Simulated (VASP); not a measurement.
A run of VASP 6.6.1 is set up as follows.

Contents of INCAR:

```
  PREC = Accurate
  ENCUT = 520
  EDIFF = 1E-6
  ISMEAR = 0
  SIGMA = 0.1
  LREAL = False
  LASPH = True
  NELM = 100
  ALGO = Normal
  ISIF = 2
  LWAVE = False
  LCHARG = True
  GGA = PE
  LELF = True
  LVHAR = True
  NBANDS = 15
```

KPOINTS

```
regular mesh
0
Gamma
  6 6 6
```

Contents of POSCAR:

```
CaB2
1.0
    3.5420649990      0.0000000000      0.0000000000
   -1.7710324994      3.0675182710      0.0000000000
    0.0000000000      0.0000000000      3.4787660247
Ca B
1 2
Direct
    0.0000000000      0.0000000000      0.0000000000
    0.3333333300      0.6666666700      0.5000000000
    0.6666666700      0.3333333300      0.5000000000
```

Potentials or basis: VASP PAW PBE potentials, release 64 (Ca_sv, B).

Launch:

```bash
$ cat potpaw_PBE.64/Ca_sv/POTCAR potpaw_PBE.64/B/POTCAR > POTCAR
$ mpirun -np 1 vasp_std > vasp.out
```

(1) Predict the pressure.

(2) What does it give for the band gap on the k mesh?

## Answers

(1) -3.7 GPa.

(2) zero (band 8 reaches 5.46 eV, above the bottom of band 9 at 3.33 eV).

Caveat: the cell differs from its parent crystal (Be replaced by Ca, lengths x 1.182, strained).

Run time: the PBE single point behind this (3 atoms in its input) took 7.6 s on one MPI rank of AMD EPYC 9R45 (Zen 5). The host was shared with other jobs.
